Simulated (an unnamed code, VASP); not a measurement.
# CoSn in VASP and in the unnamed code

The input INCAR:

```
ALGO = Fast
EDIFF = 1E-6
ENCUT = 520
GGA = PS
ISIF = 2
ISMEAR = 0
LASPH = True
LCHARG = False
LREAL = False
LWAVE = False
NBANDS = 44
NELM = 60
PREC = Accurate
SIGMA = 0.15
```

The input KPOINTS:

```
k-points
0
Gamma
  12 12 12
```

File POSCAR:

```
CoSn
1.0
    4.9119406436      0.0000000000      0.0000000000
   -2.4559703218      4.2538653792      0.0000000000
    0.0000000000      0.0000000000      4.7072186764
Co Sn
3 3
Direct
    0.0000000000      0.5000000000      0.0000000000
    0.5000000000      0.5000000000      0.0000000000
    0.5000000000      0.0000000000      0.0000000000
    0.6666666667      0.3333333333      0.5000000000
    0.3333333333      0.6666666667      0.5000000000
    0.0000000000      0.0000000000      0.0000000000
```

Input for the unnamed code:

```yaml
crystal:
  lattice:
    - [4.9119406436, 0.0, 0.0]
    - [-2.4559703218, 4.2538653792, 0.0]
    - [0.0, 0.0, 4.7072186764]
  atoms:
    - { symbol: Co, position: [0.0, 0.5, 0.0] }
    - { symbol: Co, position: [0.5, 0.5, 0.0] }
    - { symbol: Co, position: [0.5, 0.0, 0.0] }
    - { symbol: Sn, position: [0.6666666667, 0.3333333333, 0.5] }
    - { symbol: Sn, position: [0.3333333333, 0.6666666667, 0.5] }
    - { symbol: Sn, position: [0.0, 0.0, 0.0] }
basis:
  ecutwfc: 420
kpoints:
  mp_grid: { grid: [12, 12, 12] }
hamiltonian:
  xc: pbesol
scf:
  occupations: { method: gaussian, width: 0.15 }
output:
  forces: true
  stress: true
  eigenvalues: true
```

Alike in both runs: task single point; functional PBEsol; k mesh 12 × 12 × 12; occupations gaussian, width 0.15 eV; no spin polarisation.

```csv
,VASP,unnamed code
version,VASP 6.6.1,unnamed code
potentials or method,"VASP PAW PBE potentials, release 64 (Co, Sn_d)","scalar-relativistic, plane waves, PAW"
plane-wave cutoff (eV),520,420
valence electrons in the cell,69,93
```

```tsv
	VASP	unnamed code	unnamed code less VASP
gap on the k mesh at the Fermi level (eV)	none	none	-
pressure (GPa)	5.7	5.9	+0.14
traceless stress, the component that is largest in VASP (GPa)	-23.22	-23.26	-0.041
```

VASP's potentials were made for PBE, not for PBEsol. A gap of «none» marks a metal or a gap that the smearing closes. VASP's potentials hold 69 valence electrons a cell and the unnamed code's 93, so a difference there can come from the potentials and not from the codes.

How long it took:

- unnamed code: 22 s of wall time on 1 thread of an Intel Xeon 6975P-C (Granite Rapids), started by `dft run input.yaml --threads 1 --pin off --max-ram 2560MiB --backend cpu --events-out ev --progress --plain --runs-dir out`.

Each time is that of a single run on a shared host, so it is rough. A run may also have computed things that aren't shown. The unnamed code was a development build. These times show the scale of the cost.
